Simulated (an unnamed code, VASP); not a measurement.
## Two plane-wave programs on C

Contents of INCAR:

```
PREC = Accurate
ENCUT = 520
EDIFF = 1E-6
ISMEAR = 0
SIGMA = 0.1
LREAL = F
LASPH = T
NELM = 150
ALGO = Normal
ISIF = 2
LWAVE = F
LCHARG = F
ISPIN = 2
MAGMOM = 1 1
LORBIT = 11
LDIPOL = T
IDIPOL = 3
DIPOL = 0.5 0.5 0.314
GGA = PE
NBANDS = 15
```

KPOINTS

```
regular mesh
0
Gamma
  12 12 1
```

The input POSCAR:

```
C
1.0
    2.4664109972     -0.0000002899      0.0000000000
   -1.2332052476      2.1359747247      0.0000000000
    0.0000000000      0.0000000000     23.9071048000
C
2
Direct
    0.3333333333      0.6666666667      0.3137149815
    0.6666666667      0.3333333333      0.3137135643
```

Input for the unnamed code:

```yaml
crystal:
  lattice:
    - [2.4664109972, -2.899e-07, 0.0]
    - [-1.2332052476, 2.1359747247, 0.0]
    - [0.0, 0.0, 23.9071048]
  atoms:
    - { symbol: C, position: [0.3333333333, 0.6666666667, 0.3137149815], spin: 1.0 }
    - { symbol: C, position: [0.6666666667, 0.3333333333, 0.3137135643], spin: 1.0 }
  periodic: [true, true, false]
basis:
  ecutwfc: 420
kpoints:
  mp_grid: { grid: [12, 12, 1] }
hamiltonian:
  xc: pbe
scf:
  occupations: { method: gaussian, width: 0.1 }
  lower_state_search: "off"
output:
  forces: true
  stress: true
  eigenvalues: true
  populations: true
magnetization:
  spin_polarized: true
```

Change from the starting cell: species swapped into a sheet of the C type.

Alike in both runs: task single point; functional PBE; k mesh 12 × 12 × 1; occupations gaussian, width 0.1 eV; collinear spin.

|  | VASP | unnamed code |
| --- | --- | --- |
| version | VASP 6.6.1 | unnamed code |
| potentials or method | VASP PAW PBE potentials, release 64 (C) | scalar-relativistic, plane waves, PAW |
| plane-wave cutoff (eV) | 520 | 420 |
| valence electrons in the cell | 8 | 8 |

```tsv
	VASP	unnamed code	unnamed code less VASP
gap on the k mesh at the Fermi level (eV)	none	none	-
net moment per atom (μB)	0.00	0.00	0.000
```

A gap of «none» marks a metal or a gap that the smearing closes. With one functional, cell and mesh, what is left measures potentials, basis and numerics. The unnamed code's warnings: seeded moment not kept, structure snapped to symmetry.

How long it took:

- unnamed code: 11 s of wall time on 1 thread of an Intel Xeon at 2.5 GHz (Skylake/Cascade Lake), started by `dft run input.yaml --threads 1 --pin off --max-ram 2560MiB --backend cpu --events-out ev --progress --plain --runs-dir out`.

Each time is that of a single run on a host shared with other jobs, which can slow it. A time includes anything else that the run computed. The unnamed code was a development build.
